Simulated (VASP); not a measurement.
# TiSi31 (a cell with a defect) in VASP: relaxation of the atoms with PBEsol

Aim: the relaxation of the atoms of TiSi31 (a cell with a defect) with PBEsol.

Everything below comes from runs of VASP 6.6.1. Logs are shortened: lines on timing, memory, paths and dates and some standing lists are left out, and cuts for length are marked.

### Step 1. The cell of the first run

The cell holds a defect, 64 atoms: a = 10.866 Å, b = 10.866 Å, c = 10.866 Å, α = 90.00°, β = 90.00°, γ = 90.00°.

### Step 2. Relaxation of the atoms, PBEsol

Input file INCAR:

```
SYSTEM = TiSi31
PREC = Accurate
ENCUT = 450
EDIFF = 1E-7
ISMEAR = -1
SIGMA = 0.05
LREAL = Auto
LASPH = .True.
NELM = 120
ALGO = Normal
ISIF = 2
LWAVE = .False.
LCHARG = .False.
GGA = PS
IBRION = 2
NSW = 100
EDIFFG = -0.03
ISYM = -1
GGA_COMPAT = .False.
NELMIN = 4
KPAR = 1
```

Input file KPOINTS:

```
explicit points
1
Reciprocal
  0.25000000   0.25000000   0.25000000 1
```

Input file POSCAR:

```
TiSi31
1.0
   10.8655790000      0.0000000000      0.0000000000
    0.0000000000     10.8655790000      0.0000000000
    0.0000000000      0.0000000000     10.8655790000
Si Ti
62 2
Direct
    0.0005180000      0.9971610000      0.9983500000
    0.9988310000      0.9982120000      0.4992160000
    0.0051440000      0.5004750000      0.0017930000
    0.9996850000      0.4987030000      0.4992140000
    0.4997690000      0.9978480000      0.0020080000
    0.4978740000      0.9987530000      0.5012230000
    0.4998080000      0.5017020000      0.9974600000
    0.1274710000      0.1281590000      0.1281890000
    0.1241640000      0.1255280000      0.6258860000
    0.1234610000      0.6259900000      0.1233850000
    0.6268660000      0.1218120000      0.1269640000
    0.6255440000      0.1214190000      0.6248610000
    0.6271060000      0.6268120000      0.1243620000
    0.6247340000      0.6240740000      0.6245000000
    0.2478300000      0.2500260000      0.0011310000
    0.2497170000      0.2509230000      0.5006040000
    0.2521820000      0.7546710000      0.9983280000
    0.2498550000      0.7530670000      0.4990890000
    0.7486530000      0.2496720000      0.0025540000
    0.7504790000      0.2536450000      0.5019440000
    0.7491140000      0.7492170000      0.0019170000
    0.7492670000      0.7522850000      0.5002840000
    0.3773520000      0.3766440000      0.1246800000
    0.3766450000      0.3728720000      0.6252080000
    0.3760100000      0.8734070000      0.1245070000
    0.3763670000      0.8740270000      0.6248870000
    0.8758600000      0.3758120000      0.1262470000
    0.8722210000      0.3729840000      0.6239640000
    0.8756370000      0.8748900000      0.1218520000
    0.8747720000      0.8754050000      0.6245260000
    0.2517310000      0.9987120000      0.2496290000
    0.2514060000      0.0009050000      0.7496870000
    0.2495400000      0.4988370000      0.2500100000
    0.2508900000      0.5017490000      0.7507560000
    0.7498960000      0.0000960000      0.2495420000
    0.7532340000      0.9994990000      0.7485760000
    0.7501180000      0.5004270000      0.2507370000
    0.7509140000      0.5005220000      0.7499370000
    0.3774330000      0.1272670000      0.3756760000
    0.3762910000      0.1233110000      0.8761730000
    0.3764580000      0.6242020000      0.3764660000
    0.3776710000      0.6226180000      0.8766720000
    0.8775760000      0.1223720000      0.3781200000
    0.8770130000      0.1234710000      0.8782970000
    0.8742600000      0.6239290000      0.3728450000
    0.8769240000      0.6267660000      0.8740350000
    0.9997570000      0.2483080000      0.2491800000
    0.9989860000      0.2498660000      0.7491710000
    0.0004240000      0.7505900000      0.2514100000
    0.0038280000      0.7484090000      0.7492540000
    0.4981410000      0.2494380000      0.2469120000
    0.4996410000      0.2487870000      0.7537860000
    0.5012660000      0.7455500000      0.2506550000
    0.4995570000      0.7479600000      0.7507660000
    0.1221810000      0.3755950000      0.3765210000
    0.1210790000      0.3757790000      0.8746630000
    0.1238610000      0.8742470000      0.3761320000
    0.1269940000      0.8717120000      0.8756890000
    0.6282680000      0.3743070000      0.3743010000
    0.6234320000      0.3727840000      0.8786010000
    0.6238910000      0.8755610000      0.3772090000
    0.6254230000      0.8745290000      0.8748180000
    0.4995510000      0.5017650000      0.4969510000
    0.1228490000      0.6234140000      0.6252170000
```

Potentials or basis: VASP PAW PBE potentials, release 64 (Si, Ti_sv).

Started as:

```console
> cat potpaw_PBE.64/Si/POTCAR potpaw_PBE.64/Ti_sv/POTCAR > POTCAR
> mpirun -np 4 vasp_std > vasp.out
```

OUTCAR:

```text
SYSTEM = TiSi31
   PREC = Accurate
   ENCUT = 450
   EDIFF = 1E-7
   ISMEAR = -1
   LREAL = Auto
   LASPH = .True.
   NELM = 120
   ISIF = 2
   GGA = PS
   IBRION = 2
   NSW = 100
   EDIFFG = -0.03
   ISYM = -1
   NELMIN = 4

 ion  position               nearest neighbor table
   1  0.001  0.997  0.998-  44 2.32  29 2.33  58 2.35   8 2.43
   2  0.999  0.998  0.499-  43 2.30  57 2.33  30 2.33   9 2.38
   3  0.005  0.500  0.002-  10 2.29  56 2.31  27 2.37  46 2.40
   4  1.000  0.499  0.499-  55 2.31  64 2.35  45 2.37  28 2.37
   5  0.500  0.998  0.002-  25 2.33  40 2.35  11 2.36  62 2.36
   6  0.498  0.999  0.501-  26 2.32  61 2.34  12 2.35  39 2.35
[... 56 lines left out ...]
  63  0.500  0.502  0.497-  41 2.30  14 2.35  59 2.38  24 2.38
  64  0.123  0.623  0.625-  50 2.31   4 2.35  34 2.35  18 2.40

IMPORTANT INFORMATION: All symmetrisations will be switched off!
NOSYMM: (Re-)initialisation of all symmetry stuff for point group C_1.

----------------------------------------------------------------------------------------

                                     Primitive cell

  volume of cell :    1282.7990

  direct lattice vectors                    reciprocal lattice vectors
    10.865579000  0.000000000  0.000000000     0.092033752  0.000000000  0.000000000
     0.000000000 10.865579000  0.000000000     0.000000000  0.092033752  0.000000000
     0.000000000  0.000000000 10.865579000     0.000000000  0.000000000  0.092033752

  length of vectors
    10.865579000 10.865579000 10.865579000     0.092033752  0.092033752  0.092033752

  position of ions in fractional coordinates (direct lattice)
     0.000518000  0.997161000  0.998350000
     0.998831000  0.998212000  0.499216000
     0.005144000  0.500475000  0.001793000
     0.999685000  0.498703000  0.499214000
     0.499769000  0.997848000  0.002008000
     0.497874000  0.998753000  0.501223000
[... 56 lines left out ...]
     0.499551000  0.501765000  0.496951000
     0.122849000  0.623414000  0.625217000

  ion indices of the primitive-cell ions
   primitive index   ion index
                 1           1
                 2           2
                 3           3
                 4           4
                 5           5
                 6           6
[... 56 lines left out ...]
                63          63
                64          64

----------------------------------------------------------------------------------------

 KPOINTS: explicit points

Read explicit list of k-points.

 Found      1 k-points:

 Following reciprocal coordinates:
            Coordinates               Weight
  0.250000  0.250000  0.250000      1.000000
   k-points           NKPTS =      1   k-points in BZ     NKDIM =      1   number of bands    NBANDS=    172
   number of dos      NEDOS =    301   number of ions     NIONS =     64
   total plane-waves  NPLWV = 512000
   dimension x,y,z NGX =    80 NGY =   80 NGZ =   80
   dimension x,y,z NGXF=   160 NGYF=  160 NGZF=  160
   ions per type =              62   2
   NGX,Y,Z   is equivalent  to a cutoff of  12.24, 12.24, 12.24 a.u.
   NGXF,Y,Z  is equivalent  to a cutoff of  24.48, 24.48, 24.48 a.u.
 SYSTEM =  TiSi31
   PREC   = accura    normal or accurate (medium, high low for compatibility)
   ISTART =      0    job   : 0-new  1-cont  2-samecut
   ICHARG =      2    charge: 1-file 2-atom 10-const
   ISPIN  =      1    spin polarized calculation?
   LNONCOLLINEAR =      F non collinear calculations
   LSORBIT =      F    spin-orbit coupling
   LASPH  =      T    aspherical Exc in radial PAW
   ENCUT  =  450.0 eV  33.07 Ry    5.75 a.u.  18.79 18.79 18.79*2*pi/ulx,y,z
   NELM   =    120;   NELMIN=  4; NELMDL= -5     # of ELM steps
   EDIFF  = 0.1E-06   stopping-criterion for ELM
   LREAL  =      T    real-space projection
   EDIFFG = -.3E-01   stopping-criterion for IOM
   NSW    =    100    number of steps for IOM
   IBRION =      2    ionic relax: 0-MD 1-quasi-New 2-CG
   NFREE  =      1    steps in history (QN), initial steepest desc. (CG)
   ISIF   =      2    stress and relaxation
   ISYM   =     -1    0-nonsym 1-usesym 2-fastsym
   POTIM  = 0.5000    time-step for ionic-motion
   TEBEG  =    0.0;   TEEND  =   0.0 temperature during run
   PSTRESS=    0.0 pullay stress
   NELECT =     272.0000    total number of electrons
   NUPDOWN=      -1.0000    fix difference up-down
   EMIN   =  10.00;   EMAX   =-10.00  energy-range for DOS
   EFERMI =   0.00;   METHOD = LEGACY
   ISMEAR =    -1;   SIGMA  =   0.05  broadening in eV -4-tet -1-fermi 0-gaus
   EFERMI_NEDOS =   21; number of points for ismear=-14 and -15
   IALGO  =     38    algorithm
   IMIX   =      4    mixing-type and parameters
     AMIX     =   0.40;   BMIX     =  1.00
     AMIX_MAG =   1.60;   BMIX_MAG =  1.00
  volume/ion in A,a.u.               =      20.04       135.26
  Fermi-wavevector in a.u.,A,eV,Ry     =   0.976214  1.844777 12.966261  0.952993
  Thomas-Fermi vector in A             =   2.106815
   LORBIT       =      0    0 simple, 1 ext, 2 COOP (PROOUT), +10 PAW based schemes
   GGA     = PS    functional components
   LHFCALC =     F    Hartree Fock is set to
   AEXX    =    0.0000 exact exchange contribution
   IVDW    =     0    specifies the selected vdW correction
   LEPSILON=     F    determine dielectric tensor
   LRPA    =     F    only Hartree local field effects (RPA)
 conjugate gradient relaxation of ions
 non-spin polarized calculation
  energy-cutoff  :      450.00
  volume of cell :     1282.80
 maximum number of plane-waves:     27841
 NGX is ok and might be reduce to    80

--------------------------------------- Ionic step        1  -------------------------------------------

 number of electron     272.0000007 magnetization

 Free energy of the ion-electron system (eV)
  ---------------------------------------------------
  ext. energy  EPLUGINS =         0.00000000
  ---------------------------------------------------
  free energy    TOTEN  =      -366.87203800 eV

  energy without entropy =     -366.86828380  energy(sigma->0) =     -366.87016090

------------------------ aborting loop because EDIFF is reached ----------------------------------------

  FORCE on cell =-STRESS in cart. coord.  units (eV):
  Direction    XX          YY          ZZ          XY          YZ          ZX
  --------------------------------------------------------------------------------------
  -------------------------------------------------------------------------------------
  Total       13.1491326     13.6530330     13.9509016     -8.0827251     -7.4260379     -3.5520608
  in kB       16.4228704     17.0522268     17.4242558    -10.0950801     -9.2748976     -4.4364169
  external PRESSURE =      16.9664510 kB  Pullay stress =       0.0000000 kB
[... 275 lines left out ...]
  FREE ENERGIE OF THE ION-ELECTRON SYSTEM (eV)
  ---------------------------------------------------
  free  energy   TOTEN  =      -368.0192121949 eV

  energy  without entropy=     -368.0166600221  energy(sigma->0) =     -368.01793611

[... ionic steps 4 to 40 ...]

--------------------------------------- Ionic step       41  -------------------------------------------

 number of electron     272.0000006 magnetization

------------------------ aborting loop because EDIFF is reached ----------------------------------------

  FORCE on cell =-STRESS in cart. coord.  units (eV):
  Direction    XX          YY          ZZ          XY          YZ          ZX
  --------------------------------------------------------------------------------------
  -------------------------------------------------------------------------------------
  Total       -4.6719377     -3.2077893     -3.2680182    -17.2363222    -18.8801790    -17.3051879
  in kB       -5.8351094     -4.0064321     -4.0816562    -21.5276471    -23.5807747    -21.6136582
  external PRESSURE =      -4.6410659 kB  Pullay stress =       0.0000000 kB
[... 181 lines left out ...]
  energy  without entropy=     -368.9187059754  energy(sigma->0) =     -368.91887046

--------------------------------------- Ionic step       43  -------------------------------------------

 number of electron     272.0000006 magnetization

 Free energy of the ion-electron system (eV)
  ---------------------------------------------------
  ext. energy  EPLUGINS =         0.00000000
  ---------------------------------------------------
  free energy    TOTEN  =      -368.92033369 eV

  energy without entropy =     -368.92000690  energy(sigma->0) =     -368.92017029

 E-fermi :   6.0017     XC(G=0):  -9.6052

 val. band max:        5.5281502605   @ k =   0.2500   0.2500   0.2500
 cond. band min:       6.4756551979   @ k =   0.2500   0.2500   0.2500
 fundamental gap:      0.9475049374
 Fermi energy:         6.0016596139

 k-point     1 :       0.2500    0.2500    0.2500
  band No.  band energies     occupation
      1     -50.7744      2.00000
      2     -50.7736      2.00000
      3     -27.2709      2.00000
      4     -27.2697      2.00000
      5     -27.1327      2.00000
      6     -27.1298      2.00000
[... 140 lines left out ...]
    147       7.1034      0.00000
    148       7.2109      0.00000
 [bands above 148 left out]

------------------------ aborting loop because EDIFF is reached ----------------------------------------

  FORCE on cell =-STRESS in cart. coord.  units (eV):
  Direction    XX          YY          ZZ          XY          YZ          ZX
  --------------------------------------------------------------------------------------
  -------------------------------------------------------------------------------------
  Total       -4.7017237     -3.2104203     -3.2679803    -17.2517720    -18.9111285    -17.3020272
  in kB       -5.8723113     -4.0097182     -4.0816089    -21.5469434    -23.6194296    -21.6097107
  external PRESSURE =      -4.6545461 kB  Pullay stress =       0.0000000 kB
[... 79 lines left out ...]
  FREE ENERGIE OF THE ION-ELECTRON SYSTEM (eV)
  ---------------------------------------------------
  free  energy   TOTEN  =      -368.9203336884 eV

  energy  without entropy=     -368.9200068969  energy(sigma->0) =     -368.92017029

 reached required accuracy - stopping structural energy minimisation
```

It took 35 min on 4 MPI ranks of Intel Xeon Platinum 8488C (Sapphire Rapids), shared host; peak memory 0.41 GiB.

What came out:

```yaml
Free_energy: -368.9203 eV
Energy_gained_by_relaxing: 32.0 meV/atom
Ionic_steps: 43
Pressure_after_relaxing: -0.5 GPa
Largest_force_after_relaxing: 0.022 eV/Å
Band_gap_on_the_k_mesh: 0.95 eV
```

Forces on the atoms (eV/Å):
```
Si  -0.013  0.005  0.006
Si   0.014 -0.001  0.004
Si   0.014  0.001 -0.011
Si  -0.019 -0.009 -0.006
Si   0.012  0.000 -0.001
Si  -0.001  0.006  0.003
Si   0.002  0.003  0.006
Si  -0.014 -0.007 -0.003
Si   0.006 -0.002 -0.006
Si  -0.003 -0.007 -0.006
Si   0.007  0.003 -0.002
Si  -0.013  0.006 -0.001
Si  -0.015 -0.004  0.007
Si   0.021  0.006  0.005
Si  -0.005 -0.007 -0.003
Si   0.004  0.006  0.007
Si  -0.005  0.001  0.000
Si   0.010 -0.002 -0.001
Si   0.005 -0.001  0.001
Si   0.003 -0.003 -0.004
Si  -0.003  0.002  0.002
Si  -0.003 -0.003 -0.014
Si   0.008 -0.010  0.006
Si  -0.002 -0.004  0.010
Si   0.000  0.003  0.005
Si  -0.006 -0.010 -0.002
Si  -0.005 -0.006 -0.006
Si   0.008  0.000  0.014
Si  -0.002  0.005  0.002
Si  -0.004  0.009  0.005
Si  -0.008 -0.002 -0.001
Si  -0.009 -0.003  0.001
Si   0.001  0.004  0.007
Si   0.008 -0.001  0.003
Si   0.001  0.000  0.000
Si   0.003  0.008  0.000
Si   0.008 -0.009 -0.011
Si  -0.011 -0.013 -0.008
Si   0.007  0.001 -0.006
Si   0.004  0.006  0.000
Si  -0.005 -0.004 -0.006
Si  -0.005 -0.001 -0.003
Si  -0.009 -0.003 -0.010
Si   0.000  0.004 -0.003
Si   0.008  0.014  0.000
Si  -0.007 -0.003  0.002
Si  -0.010 -0.001  0.002
Si  -0.001 -0.001  0.002
Si  -0.001  0.000 -0.003
Si   0.000  0.005  0.011
Si   0.013 -0.005 -0.009
Si  -0.009  0.010  0.000
Si  -0.005  0.000  0.008
Si   0.001 -0.009 -0.009
Si   0.010  0.005  0.016
Si   0.013 -0.001 -0.011
Si   0.009 -0.004  0.002
Si  -0.014  0.008  0.008
Si   0.007 -0.003 -0.003
Si  -0.003  0.006  0.006
Si   0.002  0.007  0.001
Si   0.010 -0.003  0.000
Ti  -0.003 -0.002  0.000
Ti  -0.005  0.005 -0.005
```

Step by step:
```tsv
step	energy change (eV)	largest force (eV/Å)	pressure (GPa)
1	0.0000	2.5177	1.70
3	-1.1472	0.7101	1.42
5	-1.3077	0.2435	1.37
7	-1.3518	0.1888	1.35
9	-1.3738	0.1831	1.35
11	-1.4009	0.1722	1.31
13	-1.4349	0.1223	1.22
15	-1.4509	0.1130	1.16
17	-1.4771	0.3890	0.97
19	-1.5086	0.3955	0.85
21	-1.6573	0.7393	0.21
23	-1.6624	0.8010	0.14
25	-1.7266	0.8381	-0.26
27	-1.8545	0.4456	-0.31
29	-1.8849	0.4402	-0.34
31	-1.9641	0.2980	-0.37
33	-1.9869	0.1948	-0.38
35	-2.0150	0.1572	-0.41
37	-2.0367	0.0798	-0.44
39	-2.0444	0.0492	-0.46
41	-2.0468	0.0348	-0.46
43	-2.0483	0.0222	-0.47
```

Final structure:
```
Si Ti
1.0
    10.86558    0.00000    0.00000
     0.00000   10.86558    0.00000
     0.00000    0.00000   10.86558
Si Ti
62 2
Cartesian
  0.0066 0.0011 0.0075
  10.8203 10.8591 5.4553
  10.8207 5.4507 0.0038
  0.3492 5.7768 5.7833
  5.4447 10.8278 10.8332
  5.4567 10.8603 5.4207
  5.4570 5.4148 10.8654
  1.3554 1.3910 1.3962
  1.3425 1.3557 6.8081
  1.3464 6.8022 1.3642
  6.7955 1.3483 1.3564
  6.8449 1.3556 6.7743
  6.8445 6.7687 1.3621
  6.4506 6.4408 6.4491
  2.7462 2.6952 0.0592
  2.7571 2.7405 5.5081
  2.6951 8.1232 10.8278
  2.6455 8.2398 5.2024
  8.1871 2.7148 0.0411
  8.2865 2.7466 5.5060
  8.1057 8.1442 10.8256
  8.0203 8.0015 5.4300
  4.1058 4.0948 1.4003
  4.1492 3.9769 7.0270
  4.0529 9.5244 1.3037
  4.0395 9.4775 6.7188
  9.5577 4.0761 1.4054
  9.6423 4.2163 6.7998
  9.4795 9.5016 1.3235
  9.3775 9.4691 6.7237
  2.7467 0.0518 2.6980
  2.6954 10.8242 8.1308
  2.7626 5.5052 2.7498
  2.6453 5.1899 8.2442
  8.1886 0.0339 2.7222
  8.1049 10.8174 8.1493
  8.2839 5.4995 2.7551
  8.0235 5.4247 8.0104
  4.1042 1.3932 4.0995
  4.0527 1.3006 9.5319
  4.1520 7.0262 3.9887
  4.0381 6.7098 9.4806
  9.5605 1.3984 4.0821
  9.4775 1.3155 9.5088
  9.6419 6.7934 4.2227
  9.3801 6.7205 9.4781
  0.0981 2.8124 2.8172
  10.8279 2.7018 8.1624
  10.8298 8.1552 2.7093
  10.6544 8.1235 8.1282
  5.5132 2.7537 2.7608
  5.5225 2.5863 8.2465
  5.5217 8.2414 2.5918
  5.3755 7.9796 7.9861
  1.4199 4.2379 4.2415
  1.2724 3.9746 9.6380
  1.2756 9.6301 3.9804
  1.2858 9.4610 9.4661
  7.0098 4.0900 4.0986
  6.8359 4.0585 9.5195
  6.8348 9.5134 4.0651
  6.6985 9.4046 9.4112
  4.8622 4.8937 4.8980
  1.9399 7.3235 7.3343
```

Levels at points of the mesh, in eV from the valence-band top:
```
           k point  band 132  band 133  band 134  band 135  band 136  band 137  band 138  band 139  band 140  band 141
(0.25, 0.25, 0.25)     -0.38     -0.36     -0.22      0.00      0.00      0.95      0.98      1.00      1.07      1.12
```

Caveat: the PAW data sets were made with another functional, which shifts forces and pressure a little.
